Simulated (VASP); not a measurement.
A run of VASP 6.6.1 is set up as follows.

File INCAR:

```
  PREC = Accurate
  ENCUT = 420
  EDIFF = 1E-6
  ISMEAR = 0
  SIGMA = 0.04
  LREAL = False
  LASPH = True
  NELM = 120
  ALGO = Normal
  ISIF = 2
  LWAVE = False
  LCHARG = False
  LDIPOL = True
  IDIPOL = 3
  DIPOL = 0.5 0.5 0.659
  GGA = PS
  IVDW = 12
  NBANDS = 11
  GGA_COMPAT = False
  NELMDL = -8
```

Contents of KPOINTS:

```
Automatic mesh
0
Gamma
  12 12 1
```

POSCAR

```
BAs
1.0
    3.4500128962      0.0000000000      0.0000000000
   -1.7250064481      2.9877988115      0.0000000000
    0.0000000000      0.0000000000     21.8400000000
B As
1 1
Direct
    0.3333333333      0.6666666667      0.6601496101
    0.0000000000      0.0000000000      0.6574007159
```

Potentials or basis: VASP PAW PBE potentials, release 64 (B, As).

Command:

```bash
$ cat potpaw_PBE.64/B/POTCAR potpaw_PBE.64/As/POTCAR > POTCAR
$ mpirun -np 1 vasp_std > vasp.out
```

(1) What does it give for the largest force?

(2) Predict the band gap on the k mesh.

(3) What does it give for the dispersion energy per atom?

Results:

(1) 0.091 eV/Å.

(2) 0.79 eV.

(3) -0.087 eV.

Caveat: the PAW data sets were made with another functional, which shifts forces and pressure a little.

Cost: the PBEsol+D3(BJ) single point behind this (2 atoms in its input) took 64 s of wall time on one MPI rank of AMD EPYC 7R43 (Zen 3). The host was shared with other jobs, which can slow a run.
